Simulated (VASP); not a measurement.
Input of a VASP 6.6.1 run:

File INCAR:

```
  PREC = Accurate
  ENCUT = 520
  EDIFF = 1E-7
  ISMEAR = -1
  SIGMA = 0.15
  LREAL = Auto
  LASPH = True
  NELM = 100
  ALGO = Normal
  ISIF = 2
  LWAVE = False
  LCHARG = False
  GGA = PE
  IVDW = 12
  NBANDS = 96
```

File KPOINTS:

```
regular mesh
0
Gamma
  3 3 1
```

Contents of POSCAR:

```
HPt8
1.0
    5.5437170000      0.0000000000      0.0000000000
    0.0000000000      5.5437170000      0.0000000000
    0.0000000000      0.0000000000     16.8800000000
Pt H
16 2
Direct
    0.2499947238      0.2499947238      0.0592417062
    0.7500022097      0.2499947238      0.0592417062
    0.2499947238      0.7500022097      0.0592417062
    0.7500022097      0.7500022097      0.0592417062
   -0.0086404122      0.0062773767      0.1754087678
    0.4982938343     -0.0062593383      0.1748933649
   -0.0013889598      0.4849814664      0.1759893365
    0.4932611098      0.4944155699      0.1784300948
    0.2560556392      0.2549913713      0.2861611374
    0.7662187662      0.2290160194      0.2896919431
    0.2497602241      0.7525095527      0.2923459716
    0.7485591346      0.7444283321      0.2883175355
    0.0014611135      0.0024532277      0.4013981043
    0.4975181814      0.0054476085      0.4046563981
   -0.0047441094      0.4965441057      0.4044372038
    0.4912047278      0.5029657899      0.4073874408
    1.0186847561      0.4657885675      0.6372808057
    0.9571195644      0.5740011620      0.6198874408
```

Potentials or basis: VASP PAW PBE potentials, release 64 (Pt, H).

Launch:

```console
$ cat potpaw_PBE.64/Pt/POTCAR potpaw_PBE.64/H/POTCAR > POTCAR
$ mpirun -np 1 vasp_std > vasp.out
```

Task: Estimate the largest force.

Result: 2.324 eV/Å.

Task: What does it give for the band gap on the k mesh?

Result: Zero (bands 81 and 82 overlap by 0.58 eV).

Forces on the atoms (eV/Å):
```
Pt   0.089 -0.048  0.113
Pt  -0.253  0.072  0.004
Pt  -0.164 -0.074  0.361
Pt  -0.012 -0.230  0.389
Pt   0.940 -1.587 -0.867
Pt  -0.231  0.075 -0.362
Pt  -0.232  1.602 -0.601
Pt   0.770  0.291 -1.075
Pt   0.201 -0.579  1.337
Pt  -1.617  1.613  0.430
Pt  -0.127 -0.152 -0.454
Pt   0.039 -0.614  0.573
Pt   0.130 -0.287  0.747
Pt   0.140 -0.011 -0.043
Pt  -0.044  0.111 -0.047
Pt   0.372 -0.181 -0.465
H    0.016 -0.026  0.000
H   -0.016  0.026 -0.040
```

Caveat: the k points lie up to 0.38 Å⁻¹ apart, too coarse for converged energies and pressures of a metal; there is no dipole correction, which matters where the two faces differ; spin-orbit coupling is left out, which moves the levels of the heavy elements.

Run time: the PBE+D3(BJ) single point behind this (18 atoms in its input) needed 5.3 min of wall time on one MPI rank of Intel Xeon 6975P-C (Granite Rapids). The host was shared with other jobs, which can slow a run.
